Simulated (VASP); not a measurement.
# GaAs (F-43m) in VASP: single point with PBE

Aim: the single point of GaAs with PBE.

Program: VASP 6.6.1. These are calculated values, not measurements. Logs are shortened: lines on timing, memory, paths and dates and some standing lists are left out, and cuts for length are marked.

**Measured values to compare with.**

From “Evidence of valence band perturbations in GaAsN/GaAs(001): A combined variable-angle spectroscopic ellipsometry and modulated photoreflectance investigation”, 2008, arxiv:0805.2212, for a bulk crystal of GaAs at 300 K: band gap 1.412 ± 0.01 eV (direct).

The runs below are set against these values where they give the same quantity.

## Step 1: The cell of the first run

The structure is cubic, space group F-43m (No. 216). The conventional cell has a = 5.745 Å, b = 5.745 Å, c = 5.745 Å, α = 90.00°, β = 90.00°, γ = 90.00°. Within 3.3 Å of Ga (site symmetry -43m) lie 4 As at 2.49 Å. As (site symmetry -43m) has 4 Ga at 2.49 Å within 3.3 Å.

## Step 2: Single point, PBE

INCAR

```
SYSTEM = GaAs
PREC = Accurate
ENCUT = 500
EDIFF = 1E-6
ISMEAR = 0
SIGMA = 0.01
LREAL = .FALSE.
LASPH = .TRUE.
NELM = 120
ALGO = Normal
ISIF = 2
LWAVE = .FALSE.
LCHARG = .FALSE.
GGA = PE
NBANDS = 16
GGA_COMPAT = .FALSE.
```

KPOINTS

```
Automatic mesh
0
G
  10 10 10
  0 0 0
```

POSCAR

```
GaAs
1.0
    0.0000000000      2.8727317658      2.8727317658
    2.8727317658      0.0000000000      2.8727317658
    2.8727317658      2.8727317658      0.0000000000
Ga As
1 1
Direct
    0.0000000000      0.0000000000      0.0000000000
    0.2500000000      0.2500000000      0.2500000000
```

Potentials or basis: VASP PAW PBE potentials, release 64 (Ga_d, As).

On the command line:

```
$ cat potpaw_PBE.64/Ga_d/POTCAR potpaw_PBE.64/As/POTCAR > POTCAR
$ mpirun -np 1 vasp_std > vasp.out
```

OUTCAR:

```text
SYSTEM = GaAs
   PREC = Accurate
   ENCUT = 500
   EDIFF = 1E-6
   ISMEAR = 0
   LREAL = .FALSE.
   LASPH = .TRUE.
   NELM = 120
   ISIF = 2
   GGA = PE

 ion  position               nearest neighbor table
   1  0.000  0.000  0.000-   2 2.49   2 2.49   2 2.49   2 2.49
   2  0.250  0.250  0.250-   1 2.49   1 2.49   1 2.49   1 2.49

  LATTYP: Found a face centered cubic cell.
 ALAT       =     5.7454635316

  Lattice vectors:

 A1 = (   0.0000000000,   2.8727317658,   2.8727317658)
 A2 = (   2.8727317658,   0.0000000000,   2.8727317658)
 A3 = (   2.8727317658,   2.8727317658,   0.0000000000)

Analysis of symmetry for initial positions (statically):
=====================================================================
 Subroutine PRICEL returns:
 Original cell was already a primitive cell.

 Routine SETGRP: Setting up the symmetry group for a
 face centered cubic supercell.

 Subroutine GETGRP returns: Found 24 space group operations
 (whereof 24 operations were pure point group operations)
 out of a pool of 48 trial point group operations.

The static configuration has the point symmetry T_d .

Analysis of symmetry for dynamics (positions and initial velocities):
=====================================================================
 Subroutine PRICEL returns:
 Original cell was already a primitive cell.

 Routine SETGRP: Setting up the symmetry group for a
 face centered cubic supercell.

 Subroutine GETGRP returns: Found 24 space group operations
 (whereof 24 operations were pure point group operations)
 out of a pool of 48 trial point group operations.

The dynamic configuration has the point symmetry T_d .

 Subroutine INISYM returns: Found 24 space group operations
 (whereof 24 operations are pure point group operations),
 and found     1 'primitive' translations

----------------------------------------------------------------------------------------

                                     Primitive cell

  volume of cell :      47.4149

  direct lattice vectors                    reciprocal lattice vectors
     0.000000000  2.872731766  2.872731766    -0.174050361  0.174050361  0.174050361
     2.872731766  0.000000000  2.872731766     0.174050361 -0.174050361  0.174050361
     2.872731766  2.872731766  0.000000000     0.174050361  0.174050361 -0.174050361

  length of vectors
     4.062656224  4.062656224  4.062656224     0.301464068  0.301464068  0.301464068

  position of ions in fractional coordinates (direct lattice)
     0.000000000  0.000000000  0.000000000
     0.250000000  0.250000000  0.250000000

  ion indices of the primitive-cell ions
   primitive index   ion index
                 1           1
                 2           2

----------------------------------------------------------------------------------------

 KPOINTS: Automatic mesh

Automatic generation of k-mesh.
 Grid dimensions read from file:
 generate k-points for:   10   10   10

 Generating k-lattice:

  Cartesian coordinates                     Fractional coordinates (reciprocal lattice)
    -0.017405036  0.017405036  0.017405036     0.100000000  0.000000000  0.000000000
     0.017405036 -0.017405036  0.017405036     0.000000000  0.100000000  0.000000000
     0.017405036  0.017405036 -0.017405036     0.000000000  0.000000000  0.100000000

  Length of vectors
     0.030146407  0.030146407  0.030146407

  Shift w.r.t. Gamma in fractional coordinates (k-lattice)
     0.000000000  0.000000000  0.000000000

 Subroutine IBZKPT returns following result:
 ===========================================

 Found     47 irreducible k-points:

 Following reciprocal coordinates:
            Coordinates               Weight
  0.000000  0.000000  0.000000      1.000000
  0.100000  0.000000  0.000000      8.000000
  0.200000  0.000000  0.000000      8.000000
  0.300000  0.000000  0.000000      8.000000
  0.400000  0.000000  0.000000      8.000000
  0.500000  0.000000  0.000000      4.000000
[... 16 lines left out ...]
  0.300000  0.300000  0.000000      6.000000
  0.400000  0.300000  0.000000     24.000000
 [... further k-points ...]
   k-points           NKPTS =     47   k-points in BZ     NKDIM =     47   number of bands    NBANDS=     16
   number of dos      NEDOS =    301   number of ions     NIONS =      2
   total plane-waves  NPLWV =  27000
   dimension x,y,z NGX =    30 NGY =   30 NGZ =   30
   dimension x,y,z NGXF=    60 NGYF=   60 NGZF=   60
   ions per type =               1   1
   NGX,Y,Z   is equivalent  to a cutoff of  12.28, 12.28, 12.28 a.u.
   NGXF,Y,Z  is equivalent  to a cutoff of  24.55, 24.55, 24.55 a.u.
 SYSTEM =  GaAs
   PREC   = accura    normal or accurate (medium, high low for compatibility)
   ISTART =      0    job   : 0-new  1-cont  2-samecut
   ICHARG =      2    charge: 1-file 2-atom 10-const
   ISPIN  =      1    spin polarized calculation?
   LNONCOLLINEAR =      F non collinear calculations
   LSORBIT =      F    spin-orbit coupling
   LASPH  =      T    aspherical Exc in radial PAW
   ENCUT  =  500.0 eV  36.75 Ry    6.06 a.u.   7.41  7.41  7.41*2*pi/ulx,y,z
   NELM   =    120;   NELMIN=  2; NELMDL= -5     # of ELM steps
   EDIFF  = 0.1E-05   stopping-criterion for ELM
   LREAL  =      F    real-space projection
   EDIFFG = 0.1E-04   stopping-criterion for IOM
   NSW    =      0    number of steps for IOM
   IBRION =     -1    ionic relax: 0-MD 1-quasi-New 2-CG
   NFREE  =      0    steps in history (QN), initial steepest desc. (CG)
   ISIF   =      2    stress and relaxation
   ISYM   =      2    0-nonsym 1-usesym 2-fastsym
   POTIM  = 0.5000    time-step for ionic-motion
   TEBEG  =    0.0;   TEEND  =   0.0 temperature during run
   PSTRESS=    0.0 pullay stress
   NELECT =      18.0000    total number of electrons
   NUPDOWN=      -1.0000    fix difference up-down
   EMIN   =  10.00;   EMAX   =-10.00  energy-range for DOS
   EFERMI =   0.00;   METHOD = LEGACY
   ISMEAR =     0;   SIGMA  =   0.01  broadening in eV -4-tet -1-fermi 0-gaus
   EFERMI_NEDOS =   21; number of points for ismear=-14 and -15
   IALGO  =     38    algorithm
   IMIX   =      4    mixing-type and parameters
     AMIX     =   0.40;   BMIX     =  1.00
     AMIX_MAG =   1.60;   BMIX_MAG =  1.00
  volume/ion in A,a.u.               =      23.71       159.99
  Fermi-wavevector in a.u.,A,eV,Ry     =   1.185388  2.240059 19.118160  1.405145
  Thomas-Fermi vector in A             =   2.321583
   LORBIT       =      0    0 simple, 1 ext, 2 COOP (PROOUT), +10 PAW based schemes
   GGA     = PE    functional components
   LHFCALC =     F    Hartree Fock is set to
   AEXX    =    0.0000 exact exchange contribution
   IVDW    =     0    specifies the selected vdW correction
   LEPSILON=     F    determine dielectric tensor
   LRPA    =     F    only Hartree local field effects (RPA)
 non-spin polarized calculation
 Gauss-broadening in eV      SIGMA  =   0.01
  energy-cutoff  :      500.00
  volume of cell :       47.41
 maximum number of plane-waves:      1243
 NGX is ok and might be reduce to    30

 number of electron      17.9999987 magnetization

 Free energy of the ion-electron system (eV)
  ---------------------------------------------------
  ext. energy  EPLUGINS =         0.00000000
  ---------------------------------------------------
  free energy    TOTEN  =        -8.27513658 eV

  energy without entropy =       -8.27513658  energy(sigma->0) =       -8.27513658

 E-fermi :   3.5598     XC(G=0):  -9.3726

 val. band max:        3.4891640708   @ k =   0.0000   0.0000   0.0000
 cond. band min:       3.6519388572   @ k =   0.0000   0.0000   0.0000
 fundamental gap:      0.1627747863
 Fermi energy:         3.5598259791

 k-point     1 :       0.0000    0.0000    0.0000
  band No.  band energies     occupation
      1     -11.2375      2.00000
      2     -11.2375      2.00000
      3     -11.2375      2.00000
      4     -11.1695      2.00000
      5     -11.1695      2.00000
      6      -8.9002      2.00000
[... 8 lines left out ...]
     15      13.4927      0.00000
     16      13.4927      0.00000

 k-point     2 :       0.1000    0.0000    0.0000
  band No.  band energies     occupation
      1     -11.2445      2.00000
      2     -11.2355      2.00000
      3     -11.2355      2.00000
      4     -11.1696      2.00000
      5     -11.1696      2.00000
      6      -8.7909      2.00000
[... 8 lines left out ...]
     15      12.8615      0.00000
     16      12.8615      0.00000

 k-point     3 :       0.2000    0.0000    0.0000
  band No.  band energies     occupation
      1     -11.2618      2.00000
      2     -11.2307      2.00000
      3     -11.2307      2.00000
      4     -11.1695      2.00000
      5     -11.1695      2.00000
      6      -8.4772      2.00000
[... 8 lines left out ...]
     15      12.3872      0.00000
     16      12.4214      0.00000

 k-point     4 :       0.3000    0.0000    0.0000
  band No.  band energies     occupation
      1     -11.2816      2.00000
      2     -11.2255      2.00000
      3     -11.2255      2.00000
      4     -11.1686      2.00000
      5     -11.1686      2.00000
      6      -8.0097      2.00000
[... 8 lines left out ...]
     15      12.7304      0.00000
     16      12.7304      0.00000
[... 324 lines left out ...]
 k-point    22 :      -0.2000    0.2000    0.0000
  band No.  band energies     occupation
      1     -11.2876      2.00000
      2     -11.2227      2.00000
      3     -11.2210      2.00000
      4     -11.1719      2.00000
      5     -11.1677      2.00000
      6      -7.8477      2.00000
[... 8 lines left out ...]
     15      13.8730      0.00000
     16      14.5472      0.00000

 k-point    23 :       0.3000    0.3000    0.0000
  band No.  band energies     occupation
      1     -11.3033      2.00000
      2     -11.2108      2.00000
      3     -11.2108      2.00000
      4     -11.1822      2.00000
      5     -11.1623      2.00000
      6      -7.6956      2.00000
[... 8 lines left out ...]
     15      14.8926      0.00000
     16      15.6274      0.00000

 k-point    24 :       0.4000    0.3000    0.0000
  band No.  band energies     occupation
      1     -11.3138      2.00000
      2     -11.2070      2.00000
      3     -11.2058      2.00000
      4     -11.1838      2.00000
      5     -11.1613      2.00000
      6      -7.2929      2.00000
[... 8 lines left out ...]
     15      15.5542      0.00000
     16      15.9843      0.00000

 [... further k-points ...]
[... 5 lines left out ...]
  --------------------------------------------------------------------------------------
  -------------------------------------------------------------------------------------
  Total        0.0402021      0.0402021      0.0402021      0.0000000      0.0000000      0.0000000
  in kB        1.3584512      1.3584512      1.3584512      0.0000000      0.0000000      0.0000000
  external PRESSURE =       1.3584512 kB  Pullay stress =       0.0000000 kB

 VOLUME and BASIS-vectors are now :
 -----------------------------------------------------------------------------
  energy-cutoff  :      500.00
  volume of cell :       47.41
      direct lattice vectors                 reciprocal lattice vectors
     0.000000000  2.872731766  2.872731766    -0.174050361  0.174050361  0.174050361
     2.872731766  0.000000000  2.872731766     0.174050361 -0.174050361  0.174050361
     2.872731766  2.872731766  0.000000000     0.174050361  0.174050361 -0.174050361

 POSITION                                       TOTAL-FORCE (eV/Angst)
 -----------------------------------------------------------------------------------
      0.00000      0.00000      0.00000         0.000000      0.000000     -0.000000
      1.43637      1.43637      1.43637        -0.000000     -0.000000      0.000000
 -----------------------------------------------------------------------------------
    total drift:                                0.000000      0.000000      0.000000

  FREE ENERGIE OF THE ION-ELECTRON SYSTEM (eV)
  ---------------------------------------------------
  free  energy   TOTEN  =        -8.2751365800 eV

  energy  without entropy=       -8.2751365800  energy(sigma->0) =       -8.27513658
```

It took 44 s on 1 thread of Intel Xeon (Emerald Rapids), shared host; peak memory 0.19 GiB.

What came out:

* Free energy: -8.2751 eV
* Pressure: 0.1 GPa
* Band gap on the k mesh: 0.16 eV

Levels at points of the mesh, in eV from the valence-band top:
```tsv
k point	band 7	band 8	band 9	band 10	band 11	band 12
(0.00, 0.00, 0.00)	0.00	0.00	0.00	0.16	3.72	3.72
(0.50, 0.00, 0.00)	-6.38	-1.07	-1.07	0.87	4.62	4.62
(0.50, 0.50, 0.00)	-6.60	-2.51	-2.51	1.55	1.67	9.79
```

Caveat: semilocal functionals underestimate gaps, and a narrow one can read as zero.

## Step 3: Comparison with measurements

Step 2. Against the measured gap of GaAs, 1.412 eV (direct; 300 K; “Evidence of valence band perturbations in GaAsN/GaAs(001): A combined variable-angle spectroscopic ellipsometry and modulated photoreflectance investigation”, 2008, arxiv:0805.2212), the calculated 0.16 eV is off by -1.25 eV. So large a miss can be the level of theory's own, or it may mean another phase, state or a wrong row. 3 values of this kind are on record (1.412 to 1.51 eV); this one was drawn at random among those near their median, those with a stated uncertainty first. Spin-orbit coupling on As, Ga is left out. The value is that of PBE, without temperature or zero-point motion. Semilocal functionals fall short of measured gaps as a rule.
